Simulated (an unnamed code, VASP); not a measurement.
# CoSi: VASP beside the unnamed code

```
CELL_PARAMETERS angstrom
4.43800 0.00000 0.00000
0.00000 4.43800 0.00000
0.00000 0.00000 4.43800
ATOMIC_POSITIONS crystal
Co 0.14000 0.14000 0.14000
Co 0.36000 0.86000 0.64000
Co 0.64000 0.36000 0.86000
Co 0.86000 0.64000 0.36000
Si 0.84300 0.84300 0.84300
Si 0.65700 0.15700 0.34300
Si 0.34300 0.65700 0.15700
Si 0.15700 0.34300 0.65700
```

Alike in both runs: task relaxation of cell and atoms; functional r2SCAN; k mesh 8 × 8 × 8; occupations gaussian, width 0.1 eV; no spin polarisation.

```csv
,VASP,unnamed code
version,VASP 6.6.1,unnamed code
potentials or method,"VASP PAW PBE potentials, release 64 (Co, Si)","scalar-relativistic, plane waves, PAW"
plane-wave cutoff (eV),600,500
valence electrons in the cell,52,84
```

|  | VASP | unnamed code | unnamed code less VASP |
| --- | --- | --- | --- |
| gap on the k mesh at the Fermi level, each at its own relaxed structure (eV) | none | none | - |
| relaxed volume (Å³/atom) | 10.53 | 10.53 | 0.000 |
| relaxed length of the cell vector where the two differ most in proportion (Å) | 4.383 | 4.383 | 0.0000 |

VASP's potentials were made for PBE, not for r2SCAN. A gap of «none» marks a metal or a gap that the smearing closes. VASP's potentials hold 52 valence electrons a cell and the unnamed code's 84, so a difference there can come from the potentials and not from the codes.

Cost of the runs:

|  | VASP | unnamed code |
| --- | --- | --- |
| wall time | not given | 251 s |
| run on | 1 core | 2 threads |
| processor | virtual AMD Turin | Intel Xeon at 2.5 GHz (Skylake/Cascade Lake) |
| launch command | `mpirun -np 1 vasp_std > vasp.out` | `dft run input.yaml --threads 2 --pin off --max-ram 5120MiB --backend cpu --events-out ev --progress --plain --runs-dir out` |

Each run was timed once on a host shared with other jobs, which can slow it. The unnamed code's time covers its whole relaxation, of 6 steps. The unnamed code was a development build.
